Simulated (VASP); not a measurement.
B5As2, 14 atoms in the cell. It takes space group Fd-3m (No. 227, cubic). The conventional cell has a = 8.566 Å, b = 8.566 Å, c = 8.566 Å, α = 90.00°, β = 90.00°, γ = 90.00°. B (site symmetry -43m) has 4 B at 1.74 Å within 2.3 Å. B (site symmetry 3m) has 1 B at 1.74 Å and 3 As at 2.21 Å within 2.3 Å. Within 2.9 Å of As (site symmetry -3m) lie 6 B at 2.21 Å. The cell was generated, and may not be a known phase.

| Item | Value |
| --- | --- |
| Program | VASP 6.6.1 |
| Task | single point |
| Functional | PBE |
| Potentials or basis | VASP PAW PBE potentials, release 64 (B, As) |
| Cutoff | 500 eV |
| k mesh | 4 × 4 × 4 |
| Occupations | gaussian, width 0.1 eV |
| Spin | no spin polarisation |
| Dipole correction | no |
| Further INCAR settings | ALGO = Normal; EDIFF = 1e-06; NBANDS = 38 |

Potentials or basis: VASP PAW PBE potentials, release 64 (B, As).

Run with:

```bash
$ cat potpaw_PBE.64/B/POTCAR potpaw_PBE.64/As/POTCAR > POTCAR
$ mpirun -np 1 vasp_std > vasp.out
```

Hardware: 1 thread of Intel(R) Xeon(R) Processor (Emerald Rapids), on a shared host.

Problem. How long does it take, and how much memory?

Solution. Wall time 2 min on 1 thread of Intel(R) Xeon(R) Processor (Emerald Rapids), with other jobs on the host, peak memory 0.32 GiB. Counts: scf iterations 14, k points 8.
